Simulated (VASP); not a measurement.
Crystal: Cs.

```
Cs
1.0
     5.14723    0.00000    0.00000
     0.00000    5.14723    0.00000
     0.00000    0.00000    5.49381
Cs
1
Direct
  0.50000 0.50000 0.00000
```

The cell was generated, and may not be a known phase.

```yaml
Program: VASP 6.6.1
Task: relaxation of cell and atoms
Functional: PBE
Potentials_or_basis: VASP PAW PBE potentials, release 64 (Cs_sv)
Cutoff: 600 eV
k_mesh: 12 × 12 × 10
Occupations: gaussian, width 0.1 eV
Spin: no spin polarisation
```

At the start: pressure -0.1 GPa; volume 145.55 Å³/atom.

Problem. How do energy, volume and symmetry change on relaxing?

Solution. Over 10 steps the energy falls by 13.3 meV/atom and the volume is 127.99 Å³/atom (-12.1 %); space group P4/mmm (No. 123, to 0.1 Å) before, Pm-3m (No. 221, to 0.1 Å).

The path:
| step | energy change (eV) | largest force (eV/Å) | pressure (GPa) | volume (Å³) |
| --- | --- | --- | --- | --- |
| 1 | 0.0000 | 0.0000 | -0.15 | 145.55 |
| 2 | -0.0033 | 0.0000 | -0.13 | 142.78 |
| 3 | -0.0108 | 0.0000 | -0.08 | 134.64 |
| 4 | -0.0087 | 0.0000 | 0.14 | 119.11 |
| 5 | -0.0132 | 0.0000 | 0.00 | 128.22 |
| 6 | -0.0132 | 0.0000 | 0.01 | 127.82 |
| 7 | -0.0132 | 0.0000 | 0.01 | 127.39 |
| 8 | -0.0132 | 0.0000 | 0.01 | 127.62 |
| 9 | -0.0132 | 0.0000 | 0.00 | 128.22 |
| 10 | -0.0133 | 0.0000 | 0.00 | 127.99 |

Final structure:
```
CELL_PARAMETERS angstrom
5.04288 0.00000 0.00000
0.00000 5.04288 0.00000
0.00000 0.00000 5.03304
ATOMIC_POSITIONS crystal
Cs 0.50000 0.50000 0.00000
```

The PBE cell relaxation behind this took 19 min of wall time on one MPI rank of Intel Xeon 8259CL. The command was `mpirun -np 1 vasp_std > vasp.out`. The host was shared with other jobs.
